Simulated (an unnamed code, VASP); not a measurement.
# Two plane-wave programs on SbPt

INCAR

```
PREC = Accurate
ENCUT = 600
EDIFF = 1E-6
ISMEAR = 0
SIGMA = 0.1
LREAL = F
LASPH = T
NELM = 80
ALGO = Normal
ISIF = 3
LWAVE = F
LCHARG = F
GGA = PS
IBRION = 2
NSW = 65
EDIFFG = -0.01
```

File KPOINTS:

```
Automatic mesh
0
Gamma
  12 12 3
```

File POSCAR:

```
SbPt
1.0
    3.8577735199      0.0000000000      0.0000000000
   -1.9288867599      3.3409298702      0.0000000000
    0.0000000000      0.0000000000     12.7049933084
Pt Sb
4 4
Direct
    0.0000000000      0.0000000000      0.0000000000
    0.3333333333      0.6666666667      0.2500000000
    0.0000000000      0.0000000000      0.5000000000
    0.6666666667      0.3333333333      0.7500000000
    0.6666666667      0.3333333333      0.1250000000
    0.6666666667      0.3333333333      0.3750000000
    0.3333333333      0.6666666667      0.6250000000
    0.3333333333      0.6666666667      0.8750000000
```

Input for the unnamed code:

```yaml
crystal:
  lattice:
    - [3.8577735199, 0.0, 0.0]
    - [-1.9288867599, 3.3409298702, 0.0]
    - [0.0, 0.0, 12.7049933084]
  atoms:
    - { symbol: Pt, position: [0.0, 0.0, 0.0] }
    - { symbol: Sb, position: [0.6666666667, 0.3333333333, 0.125] }
    - { symbol: Pt, position: [0.3333333333, 0.6666666667, 0.25] }
    - { symbol: Sb, position: [0.6666666667, 0.3333333333, 0.375] }
    - { symbol: Pt, position: [0.0, 0.0, 0.5] }
    - { symbol: Sb, position: [0.3333333333, 0.6666666667, 0.625] }
    - { symbol: Pt, position: [0.6666666667, 0.3333333333, 0.75] }
    - { symbol: Sb, position: [0.3333333333, 0.6666666667, 0.875] }
basis:
  ecutwfc: 420
kpoints:
  mp_grid: { grid: [12, 12, 3] }
hamiltonian:
  xc: pbesol
scf:
  occupations: { method: gaussian, width: 0.1 }
output:
  forces: true
  stress: true
  eigenvalues: true
  populations: true
relax:
  adjacent_minimum: "off"
  f_tol: 0.01
  max_steps: 45
  cell: { stress_tol: 0.05 }
```

Alike in both runs: task relaxation of cell and atoms; functional PBEsol; k mesh 12 × 12 × 3; occupations gaussian, width 0.1 eV; no spin polarisation.

```csv
,VASP,unnamed code
version,VASP 6.6.1,unnamed code
potentials or method,"VASP PAW PBE potentials, release 64 (Pt, Sb)","scalar-relativistic, plane waves, PAW"
plane-wave cutoff (eV),600,420
valence electrons in the cell,60,132
```

```csv
,VASP,unnamed code,unnamed code less VASP
"gap on the k mesh at the Fermi level, each at its own relaxed structure (eV)",none,none,-
relaxed volume (Å³/atom),20.59,20.61,+0.020
```

VASP's potentials were made for PBE, not for PBEsol. A gap of «none» marks a metal or a gap that the smearing closes. VASP's potentials hold 60 valence electrons a cell and the unnamed code's 132, so a difference there can come from the potentials and not from the codes.

Spin-orbit coupling is off throughout.

How long it took:

- unnamed code: 219 s of wall time on 1 thread of an Arm Neoverse V1, started by `dft run input.yaml --threads 1 --pin off --max-ram 2560MiB --backend cpu --events-out ev --progress --plain --runs-dir out`.

Each time is that of a single run on a shared host, so it is rough. The unnamed code's time covers its whole relaxation, of 7 steps. The unnamed code was a development build. These times show the scale of the cost.
